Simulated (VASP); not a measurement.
Here is a VASP 6.6.1 calculation.

File INCAR:

```
SYSTEM = W
PREC = Accurate
ENCUT = 520
EDIFF = 1E-6
ISMEAR = 0
SIGMA = 0.15
LREAL = .False.
LASPH = .True.
NELM = 100
ALGO = Fast
ISIF = 2
LWAVE = .False.
LCHARG = .True.
LELF = .True.
LVHAR = .True.
NBANDS = 13
```

KPOINTS

```
Automatic mesh
0
Gamma
  20 20 20
  0 0 0
```

The input POSCAR:

```
W
1.0
   -1.5262103488      1.5994395929      1.5994395929
    1.5994395929     -1.5262103488      1.5994395929
    1.5994395929      1.5994395929     -1.5262103488
W
1
Direct
    0.0000000000      0.0000000000      0.0000000000
```

Potentials or basis: VASP PAW LDA potentials, release 64 (W_sv).

Launch:

```console
$ cat potpaw_LDA.64/W_sv/POTCAR > POTCAR
$ mpirun -np 1 vasp_std > vasp.out
```

Question: Estimate the band gap on the k mesh.

Answer: Zero (bands 7 and 8 overlap by 4.80 eV).

Question: Predict the pressure.

Answer: -15.0 GPa.

Stress tensor (GPa, compression positive):
```
-14.97  -4.89  -4.89
 -4.89 -14.97  -4.89
 -4.89  -4.89 -14.97
```

Caveat: the cell stands under tension; spin-orbit coupling is left out, which moves the levels of the heavy elements.

Cost: the LDA single point behind this took 66 s of wall time on one MPI rank of AMD EPYC 9R45 (Zen 5). The host was shared with other jobs.
